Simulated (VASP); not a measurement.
# RbAgBr2: single point with PBE-based global hybrid with 20 % exact exchange

The system is RbAgBr2.

```
Rb Br Ag
1.0
     4.51799    0.00000    0.00000
     0.00000    4.51799    0.00000
     0.00000    0.00000    6.35632
Rb Br Ag
1 2 1
Direct
  0.00000 0.00000 0.00000
  0.00000 0.00000 0.50000
  0.50000 0.50000 0.00000
  0.50000 0.50000 0.50000
```

```json
{"Program": "VASP 6.6.1", "Task": "single point", "Functional": "PBE-based global hybrid with 20 % exact exchange", "Potentials or basis": "VASP PAW PBE potentials, release 64 (Rb_sv, Br, Ag)", "Cutoff": "520 eV", "k mesh": "4 × 4 × 2", "Occupations": "gaussian, width 0.01 eV", "Spin": "no spin polarisation", "Dipole correction": "no", "Grid for exact exchange (PRECFOCK)": "Normal", "Share of exact exchange": "0.2", "Further INCAR settings": "ALGO = Normal; EDIFF = 1e-06; NBANDS = 25"}
```

* Pressure: 0.6 GPa
* Band gap on the k mesh: 2.80 eV (least direct gap 3.41 eV)

Levels at points of the mesh, in eV from the valence-band top:
```csv
k point,band 15,band 16,band 17,band 18,band 19,band 20
"(0.00, 0.00, 0.00)",-0.66,-0.61,-0.61,2.80,7.03,7.83
"(0.50, 0.00, 0.00)",-1.20,-0.73,-0.08,5.71,6.73,8.09
"(0.50, 0.50, 0.00)",-0.81,-0.81,-0.80,3.65,7.39,7.39
"(0.00, 0.00, 0.50)",-1.14,-0.60,-0.60,4.38,7.05,7.18
"(0.50, 0.00, 0.50)",-1.08,-0.11,0.00,6.25,6.85,6.92
"(0.50, 0.50, 0.50)",-0.96,-0.82,-0.82,5.06,8.05,8.05
```

Wall time 21 min on 1 thread of Intel Xeon 8481C, with other jobs on the host, peak memory 0.31 GiB.

Caveat: the k points lie up to 0.49 Å⁻¹ apart; the PAW data sets were made with another functional, which shifts forces and pressure a little. A k mesh can miss the band edges.
